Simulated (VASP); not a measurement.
A run of VASP 6.6.1 is set up as follows.

Contents of INCAR:

```
PREC = Accurate ; ENCUT = 420
EDIFF = 1E-6 ; ISMEAR = 1
SIGMA = 0.1 ; LREAL = Auto
LASPH = True ; NELM = 120
ALGO = Normal ; ISIF = 2
LWAVE = False ; LCHARG = False
GGA = PS ; NBANDS = 125
GGA_COMPAT = False
```

The input KPOINTS:

```
Automatic mesh
0
Gamma
  3 2 2
```

File POSCAR:

```
Ti11B24
1.0
    6.0635047200      0.0000000600      0.0000000000
   -4.5476286100      7.8767236400      0.0000000000
    0.0000000000      0.0000000000      6.4483601600
Ti B
11 24
Direct
    0.0018425300      0.0017121600     -0.0004342000
   -0.4968028100     -0.3313479600      0.4995501700
    0.0050740700      0.3365389800     -0.0004473300
    0.0011024700      0.3323880600      0.4995591600
   -0.0012371400      0.6670310700     -0.0003428000
    0.0026185700      0.6710917000      0.4995310300
    0.5018865200      0.0017397700     -0.0004719000
    0.5018572900      0.0017476100      0.4995826100
    0.4989183700      0.3338274700     -0.0004193700
    0.5005777000      0.3348236600      0.4995365500
    0.5048288800      0.6696525300     -0.0004197700
    0.1676105700      0.2226586900      0.2507790500
    0.3342749400      0.1123261400      0.2500277700
    0.1677086700      0.2227236900      0.7484432200
    0.3342541800      0.1123716300      0.7493945100
    0.1688563200      0.5577143100      0.2500485200
    0.3350595900      0.4456460400      0.2492126100
    0.1687773300      0.5576815100      0.7489834200
    0.3350952400      0.4456839100      0.7499049200
    0.1681661100      0.8914749900      0.2500417500
    0.3362391300      0.7805225500      0.2491433200
    0.1681766400      0.8914858500      0.7491883300
    0.3362305600      0.7804811600      0.7500392200
    0.6676669700      0.2229695800      0.2491055200
    0.8356936100      0.1119891000      0.2499017000
    0.6677312000      0.2230402800      0.7499766900
    0.8357044900      0.1120099200      0.7493026000
    0.6686344800      0.5577805700      0.2492146800
    0.8349945000      0.4458171400      0.2501047300
    0.6686857200      0.5577977000      0.7498816400
    0.8349337100      0.4458585000      0.7491282500
    0.6697087500      0.8912245300      0.2498613100
    0.8363370900      0.7808115700      0.2507619700
    0.6697237200      0.8912038200      0.7491944200
    0.8363416200      0.7807910600      0.7483096400
```

Potentials or basis: VASP PAW PBE potentials, release 64 (Ti_sv, B).

Launch:

```sh
$ cat potpaw_PBE.64/Ti_sv/POTCAR potpaw_PBE.64/B/POTCAR > POTCAR
$ mpirun -np 1 vasp_std > vasp.out
```

Question: Predict the band gap on the k mesh.

Answer: Zero (bands 102 and 103 overlap by 0.02 eV).

Question: Estimate the largest force.

Answer: 0.052 eV/Å.

Question: What does it give for the pressure?

Answer: -5.9 GPa.

Forces in eV/Å, atoms in the order of the input:
```
Ti   0.007  0.004  0.001
Ti  -0.008 -0.032  0.001
Ti   0.006 -0.006  0.001
Ti  -0.014  0.024  0.000
Ti  -0.001 -0.004 -0.009
Ti   0.024 -0.020  0.004
Ti   0.003  0.000  0.005
Ti   0.006  0.001  0.001
Ti  -0.002 -0.011  0.002
Ti   0.014  0.034  0.005
Ti   0.010  0.015 -0.002
B    0.002  0.040 -0.019
B    0.018  0.010 -0.034
B   -0.007  0.035  0.017
B    0.030  0.008  0.018
B    0.004 -0.001 -0.011
B   -0.002 -0.009 -0.003
B    0.007  0.004  0.019
B   -0.002 -0.011  0.003
B    0.045 -0.007 -0.026
B   -0.008 -0.002  0.012
B    0.045 -0.011  0.022
B   -0.012  0.003 -0.015
B    0.007  0.006  0.014
B   -0.044  0.017 -0.018
B    0.002 -0.003 -0.008
B   -0.042  0.018  0.015
B    0.006  0.016 -0.002
B   -0.005 -0.006 -0.015
B   -0.001  0.017  0.005
B    0.005 -0.009  0.008
B   -0.026 -0.023 -0.024
B   -0.020 -0.041 -0.018
B   -0.027 -0.019  0.028
B   -0.020 -0.036  0.022
```

Caveat: the k points lie up to 0.49 Å⁻¹ apart; the PAW data sets were made with another functional, which shifts forces and pressure a little.

Time and hardware: the PBEsol single point behind this (35 atoms in its input) took 11 min on one MPI rank of virtual AMD Turin. The host was shared, so the time is rough.
